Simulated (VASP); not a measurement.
SnPb3O4:

```
CELL_PARAMETERS angstrom
5.57847 0.00000 0.00000
0.00000 5.57847 0.00000
0.00000 0.00000 5.05463
ATOMIC_POSITIONS crystal
Sn 0.50000 0.50000 0.23537
Pb 0.00000 0.00000 0.23537
Pb 0.00000 0.50000 0.76463
Pb 0.50000 0.00000 0.76463
O 0.75000 0.75000 0.00000
O 0.25000 0.25000 0.00000
O 0.75000 0.25000 0.00000
O 0.25000 0.75000 0.00000
```

| Quantity | Value |
| --- | --- |
| Program | VASP 6.6.1 |
| Task | relaxation of cell and atoms |
| Functional | PBE |
| Potentials or basis | VASP PAW PBE potentials, release 64 (Sn_d, Pb_d, O) |
| Cutoff | 600 eV |
| k mesh | 4 × 4 × 4 |
| Occupations | gaussian, width 0.1 eV |
| Spin | no spin polarisation |

At the start: pressure 3.2 GPa; volume 19.66 Å³/atom.

Problem. How do energy, volume and symmetry change on relaxing?

Solution. Over 19 steps the energy falls by 33.7 meV/atom and the volume is 21.57 Å³/atom (+9.7 %); space group P4mm (No. 99, to 0.1 Å) before and after.

The path:
| step | energy change (eV) | largest force (eV/Å) | pressure (GPa) | volume (Å³) |
| --- | --- | --- | --- | --- |
| 1 | 0.0000 | 1.2685 | 3.25 | 157.30 |
| 2 | -0.1773 | 1.0491 | -2.06 | 166.55 |
| 3 | -0.1849 | 1.0951 | -1.26 | 164.90 |
| 4 | -0.2401 | 0.1120 | 0.33 | 163.61 |
| 5 | -0.2405 | 0.1324 | 0.20 | 163.71 |
| 6 | -0.2447 | 0.0889 | 0.25 | 164.25 |
| 7 | -0.2513 | 0.0785 | 0.39 | 165.89 |
| 8 | -0.2545 | 0.0742 | 0.12 | 166.80 |
| 9 | -0.2572 | 0.0803 | -0.26 | 168.24 |
| 10 | -0.2553 | 0.2424 | -0.97 | 171.12 |
| 11 | -0.2577 | 0.1188 | -0.45 | 169.06 |
| 12 | -0.2598 | 0.1240 | -0.42 | 169.43 |
| 13 | -0.2646 | 0.1411 | -0.30 | 170.53 |
| 14 | -0.2670 | 0.1736 | -0.03 | 172.70 |
| 15 | -0.2673 | 0.1658 | -0.10 | 172.18 |
| 16 | -0.2685 | 0.0890 | 0.04 | 172.13 |
| 17 | -0.2689 | 0.0667 | 0.17 | 172.09 |
| 18 | -0.2689 | 0.0649 | 0.19 | 172.08 |
| 19 | -0.2693 | 0.0177 | 0.02 | 172.52 |

Final structure:
```
CELL_PARAMETERS angstrom
5.65677 0.00000 0.00000
0.00000 5.65677 0.00000
0.00000 0.00000 5.39150
ATOMIC_POSITIONS crystal
Sn 0.50000 0.50000 0.20213
Pb 0.00000 0.00000 0.22824
Pb 0.00000 0.50000 0.77446
Pb 0.50000 0.00000 0.77446
O 0.74547 0.74547 0.00518
O 0.25453 0.25453 0.00518
O 0.74547 0.25453 0.00518
O 0.25453 0.74547 0.00518
```

The PBE cell relaxation behind this (8 atoms in its input) took 15 min of wall time on one MPI rank of Intel Xeon 6975P-C (Granite Rapids). Command: `mpirun -np 1 vasp_std > vasp.out`. The host was shared with other jobs.
